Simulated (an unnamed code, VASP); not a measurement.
Two plane-wave programs on AlP

INCAR

```
PREC = Accurate ; ENCUT = 400
EDIFF = 1E-6 ; ISMEAR = 0
SIGMA = 0.02 ; LREAL = False
LASPH = True ; NELM = 120
ALGO = Normal ; ISIF = 2
LWAVE = False ; LCHARG = False
LDIPOL = True ; IDIPOL = 3
DIPOL = 0.5 0.5 0.500 ; GGA = PE
IVDW = 12 ; NBANDS = 11
GGA_COMPAT = False ; NELMDL = -8
```

The input KPOINTS:

```
Automatic mesh
0
Gamma
  9 9 1
```

Contents of POSCAR:

```
AlP
1.0
    4.1230000000      0.0000000000      0.0000000000
   -2.0615000000      3.5706227398      0.0000000000
    0.0000000000      0.0000000000     28.0000000000
Al P
1 1
Direct
    0.3333333333      0.6666666667      0.5178571429
    0.6666666667      0.3333333333      0.4821428571
```

Input for the unnamed code:

```yaml
crystal:
  lattice:
    - [4.123, 0.0, 0.0]
    - [-2.0615, 3.5706227398, 0.0]
    - [0.0, 0.0, 28.0]
  atoms:
    - { symbol: Al, position: [0.3333333333, 0.6666666667, 0.5178571429] }
    - { symbol: P, position: [0.6666666667, 0.3333333333, 0.4821428571] }
  periodic: [true, true, false]
basis:
  ecutwfc: 420
kpoints:
  mp_grid: { grid: [9, 9, 1] }
hamiltonian:
  xc: pbe
  dispersion: d3bj
scf:
  occupations: { method: gaussian, width: 0.02 }
output:
  forces: true
  stress: true
  eigenvalues: true
```

Alike in both runs: task single point; functional PBE; dispersion D3(BJ); k mesh 9 × 9 × 1; occupations gaussian, width 0.02 eV; no spin polarisation.

|  | VASP | unnamed code |
| --- | --- | --- |
| version | VASP 6.6.1 | unnamed code |
| potentials or method | VASP PAW PBE potentials, release 64 (Al, P), cutoff 400 eV | scalar-relativistic, plane waves, PAW |
| valence electrons in the cell | 8 | 8 |

The unnamed code gave:

| Item | Value |
| --- | --- |
| gap on the k mesh at the Fermi level (eV) | 1.04 |
| least direct gap on the mesh (eV) | 1.32 |
| rms of the force components (eV/Å) | 1.418 |

Question: What did VASP give for the same quantities?

Answer: gap on the k mesh at the Fermi level (eV): 1.03; least direct gap on the mesh (eV): 1.32; rms of the force components (eV/Å): 1.422.

Atom by atom the forces differ by 0.004 eV/Å (rms over components).

How long it took:

|  | unnamed code | VASP |
| --- | --- | --- |
| wall time | 4.8 s | not given |
| run on | 1 thread | 1 core |
| processor | Intel Xeon 6975P-C (Granite Rapids) | Intel Xeon 6975P-C |
| launch command | `dft run input.yaml --threads 1 --pin off --max-ram 3072MiB --backend cpu --events-out ev --progress --plain --runs-dir out` | `mpirun -np 1 vasp_std > vasp.out` |

Each time is that of a single run on a shared host, so it is rough. A run may also have computed things that aren't shown. The unnamed code was a development build.
